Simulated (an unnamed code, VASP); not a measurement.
## WS2: VASP beside the unnamed code

File INCAR:

```
SYSTEM = WS2
PREC = Accurate
ENCUT = 520
EDIFF = 1E-7
ISMEAR = 0
SIGMA = 0.05
LREAL = .False.
LASPH = .True.
NELM = 80
ALGO = Normal
ISIF = 2
LWAVE = .False.
LCHARG = .True.
GGA = PE
IVDW = 12
LELF = .True.
LVHAR = .True.
NBANDS = 35
```

The input KPOINTS:

```
Automatic mesh
0
Gamma
  10 10 3
  0 0 0
```

File POSCAR:

```
WS2
1.0
   -3.1542061832      0.0000000000      0.0000000000
   -1.5771030916     -2.7316226834      0.0000000000
   -0.9462618550      0.0000000000     12.1399091344
W S
2 4
Direct
    0.2583333333      0.3333333333      0.2500000000
    0.4416666667      0.6666666667      0.7500000000
    0.1472471071      0.3333333333      0.6202874207
    0.6305804405      0.6666666667      0.1202874207
    0.0694195595      0.3333333333      0.8797125793
    0.5527528929      0.6666666667      0.3797125793
```

Input for the unnamed code:

```yaml
crystal:
  lattice:
    - [-3.1542061832, 0.0, 0.0]
    - [-1.5771030916, -2.7316226834, 0.0]
    - [-0.946261855, 0.0, 12.1399091344]
  atoms:
    - { symbol: W, position: [0.2583333333, 0.3333333333, 0.25] }
    - { symbol: W, position: [0.4416666667, 0.6666666667, 0.75] }
    - { symbol: S, position: [0.1472471071, 0.3333333333, 0.6202874207] }
    - { symbol: S, position: [0.6305804405, 0.6666666667, 0.1202874207] }
    - { symbol: S, position: [0.0694195595, 0.3333333333, 0.8797125793] }
    - { symbol: S, position: [0.5527528929, 0.6666666667, 0.3797125793] }
basis:
  ecutwfc: 420
kpoints:
  mp_grid: { grid: [10, 10, 3] }
hamiltonian:
  xc: pbe
  dispersion: d3bj
scf:
  occupations: { method: gaussian, width: 0.05 }
output:
  forces: true
  stress: true
  eigenvalues: true
  write_density: true
  write_potential: true
  elf: true
  volumetric_format: npy
```

Alike in both runs: task single point; functional PBE; dispersion D3(BJ); k mesh 10 × 10 × 3; occupations gaussian, width 0.05 eV; no spin polarisation.

|  | VASP | unnamed code |
| --- | --- | --- |
| version | VASP 6.6.1 | unnamed code |
| potentials or method | VASP PAW PBE potentials, release 64 (W_sv, S) | scalar-relativistic, plane waves, PAW |
| plane-wave cutoff (eV) | 520 | 420 |
| valence electrons in the cell | 52 | 52 |

VASP gave:

```
gap on the k mesh at the Fermi level (eV)                     : 0.93
least direct gap on the mesh (eV)                             : 2.15
pressure (GPa)                                                : 0.3
traceless stress, the component that is largest in VASP (GPa) : -0.63
rms of the force components (eV/Å)                            : 0.071
```

Q: Estimate the unnamed code's values.

A: gap on the k mesh at the Fermi level (eV): 0.91; least direct gap on the mesh (eV): 2.15; pressure (GPa): 0.4; traceless stress, the component that is largest in VASP (GPa): -0.63; rms of the force components (eV/Å): 0.071.

Atom by atom the forces differ by 0.001 eV/Å (rms over components).

Spin-orbit coupling is off throughout.

Time and hardware:

|  | VASP | unnamed code |
| --- | --- | --- |
| wall time | not given | 19 s |
| run on | 1 core | 2 threads |
| processor | Intel Xeon 8259CL | Arm Neoverse V2 |
| launch command | `mpirun -np 1 vasp_std > vasp.out` | `dft run input.yaml --threads 2 --pin off --max-ram 5120MiB --backend cpu --events-out ev --progress --plain --runs-dir out` |

Each run was timed once on a host shared with other jobs, which can slow it. A run may also have computed things that aren't shown. The unnamed code was a development build. These times show the scale of the cost.
